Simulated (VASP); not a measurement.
# Hf3TlS4: single point with PBE

Crystal: Hf3TlS4.

```
CELL_PARAMETERS angstrom
-3.49563 3.49563 3.44371
3.49563 -3.49563 3.44371
3.49563 3.49563 -3.44371
ATOMIC_POSITIONS crystal
Hf 0.75000 0.25000 0.50000
Hf 0.25000 0.75000 0.50000
Hf 0.00000 0.00000 0.00000
Tl 0.50000 0.50000 0.00000
S 0.50000 0.50000 0.50000
S 0.00000 0.00000 0.50000
S 0.50000 0.00000 0.00000
S 0.00000 0.50000 0.00000
```

The cell was generated, and may not be a known phase.

```
Program             : VASP 6.6.1
Task                : single point
Functional          : PBE
Potentials or basis : VASP PAW PBE potentials, release 64 (Hf_pv, Tl_d, S)
Cutoff              : 500 eV
k mesh              : 3 × 3 × 3
Occupations         : gaussian, width 0.2 eV
Spin                : no spin polarisation
```

The pressure is -0.4 GPa and the band gap on the k mesh is zero (an odd number of electrons rules out a gap without spin polarisation).

Stress tensor (GPa, compression positive):
```
-0.44  0.00  0.00
 0.00 -0.44  0.00
 0.00  0.00 -0.31
```

Levels at points of the mesh, in eV from the Fermi level:
```
           k point  band 30  band 31  band 32  band 33  band 34  band 35  band 36  band 37  band 38  band 39
(0.00, 0.00, 0.00)    -1.88    -1.76    -1.48    -1.26    -0.35     0.37     0.37     0.49     0.50     1.00
```

Run time: 120 s on 1 thread of Intel Xeon 8481C, with other jobs on the host, peak memory 0.33 GiB.

Caveat: the k points lie up to 0.43 Å⁻¹ apart, too coarse for converged energies and pressures of a metal; spin-orbit coupling is left out, which moves the levels of the heavy elements; an odd number of electrons without spin polarisation forces a metal; a magnetic or distorted state may lie lower.
